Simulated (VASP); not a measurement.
OsSe: single point with PBEsol

OsSe:

```
Os Se
1.0
     0.00000    2.72193    2.72193
     2.72193    0.00000    2.72193
     2.72193    2.72193    0.00000
Os Se
1 1
Direct
  0.00367 0.00367 0.99633
  0.25000 0.25000 0.25000
```

This cell differs from its parent crystal: atom 1 (Os) moved 0.02 Å along z.

* Program: VASP 6.6.1
* Task: single point
* Functional: PBEsol
* Potentials or basis: VASP PAW PBE potentials, release 64 (Os, Se)
* Cutoff: 520 eV
* k mesh: 10 × 10 × 10
* Occupations: gaussian, width 0.05 eV
* Spin: collinear spin
* Starting moments: [0.05, 0.0] μB

* Pressure: 1.1 GPa
* Largest force: 0.344 eV/Å
* Band gap on the k mesh: zero (filled and empty bands overlap)
* Net moment: 0.00 μB per cell
* Valence electrons inside the program's atomic spheres: Os 7.38; Se 3.96

Forces in eV/Å, atoms in the order of the input:
```
Os   0.000  0.000 -0.344
Se   0.000  0.000  0.344
```

Stress tensor (GPa, compression positive):
```
1.12 1.37 0.00
1.37 1.12 0.00
0.00 0.00 1.11
```

Levels at points of the mesh, in eV from the Fermi level:
Spin up:
```tsv
k point	band 4	band 5	band 6	band 7	band 8	band 9	band 10	band 11
(0.00, 0.00, 0.00)	-6.01	-1.93	-1.93	0.90	4.00	4.10	4.18	7.15
(0.50, 0.00, 0.00)	-5.65	-1.61	-1.57	-1.45	1.67	1.73	3.24	8.77
(0.00, 0.00, 0.50)	-5.58	-1.64	-1.58	-1.54	1.56	1.63	3.29	8.85
(0.50, 0.50, 0.00)	-4.66	-2.68	-1.59	-1.14	-0.46	-0.38	5.94	6.70
(0.00, 0.50, 0.50)	-4.72	-2.68	-1.59	-1.14	-0.42	-0.42	5.94	6.70
```
Spin down:
```csv
k point,band 3,band 4,band 5,band 6,band 7,band 8,band 9,band 10,band 11,band 12
"(0.00, 0.00, 0.00)",-6.06,-6.01,-1.93,-1.93,0.90,4.00,4.10,4.18,7.15,7.20
"(0.50, 0.00, 0.00)",-5.66,-5.65,-1.61,-1.57,-1.44,1.67,1.73,3.24,8.77,8.91
"(0.00, 0.00, 0.50)",-5.59,-5.58,-1.64,-1.58,-1.54,1.56,1.63,3.29,8.85,8.91
"(0.50, 0.50, 0.00)",-4.77,-4.66,-2.68,-1.59,-1.14,-0.46,-0.38,5.94,6.70,10.63
"(0.00, 0.50, 0.50)",-4.72,-4.72,-2.68,-1.59,-1.14,-0.42,-0.42,5.94,6.70,10.63
```

Run time: 4.5 min on 1 thread of Intel(R) Xeon(R) Platinum 8259CL CPU @ 2.50GHz (Skylake/Cascade Lake) (shared host), peak memory 0.33 GiB.

Caveat: the cell differs from its parent crystal (atom 1 (Os) moved 0.02 Å along z); the PAW data sets were made with another functional, which shifts forces and pressure a little; spin-orbit coupling is left out, which moves the levels of the heavy elements.
